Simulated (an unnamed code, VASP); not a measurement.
ZnO in VASP and in the unnamed code

```
CELL_PARAMETERS angstrom
3.18734 0.00000 0.00000
-1.59367 2.76031 0.00000
0.00000 0.00000 5.15283
ATOMIC_POSITIONS crystal
Zn 0.33333 0.66667 0.00179
Zn 0.66667 0.33333 0.50179
O 0.33333 0.66667 0.38021
O 0.66667 0.33333 0.88021
```

Alike in both runs: functional LDA; k mesh 9 × 9 × 6; occupations gaussian, width 0.02 eV; no spin polarisation.

The unnamed code relaxed the structure, and its values are those at the end. VASP's run is a single point on that final structure, the one shown.

|  | VASP | unnamed code |
| --- | --- | --- |
| version | VASP 6.6.1 | unnamed code |
| potentials or method | VASP PAW LDA potentials, release 64 (Zn, O), cutoff 520 eV | scalar-relativistic, plane waves, PAW |
| valence electrons in the cell | 36 | 36 |

|  | VASP | unnamed code | unnamed code less VASP |
| --- | --- | --- | --- |
| gap on the k mesh at the Fermi level (eV) | 0.81 | 0.79 | -0.014 |
| least direct gap on the mesh (eV) | 0.81 | 0.79 | -0.014 |
| pressure (GPa) | 1.1 | 0.0 | -1.09 |

LDA's correlation is that of Perdew and Zunger in VASP and of Perdew and Wang (1992) in the unnamed code.

Time and hardware:

|  | VASP | unnamed code |
| --- | --- | --- |
| wall time | not given | 7.5 s |
| run on | 1 core | 4 threads |
| processor | AMD EPYC 7R13 | Intel Xeon 6975P-C (Granite Rapids) |
| launch command | `mpirun -np 1 vasp_std > vasp.out` | `dft run input.yaml --threads 4 --pin off --max-ram 10240MiB --backend cpu --events-out ev --progress --plain --runs-dir out` |

Each run was timed once on a shared host, so it is rough. The unnamed code's time covers its whole relaxation, of 9 steps. The unnamed code was a development build. These times show the scale of the cost.
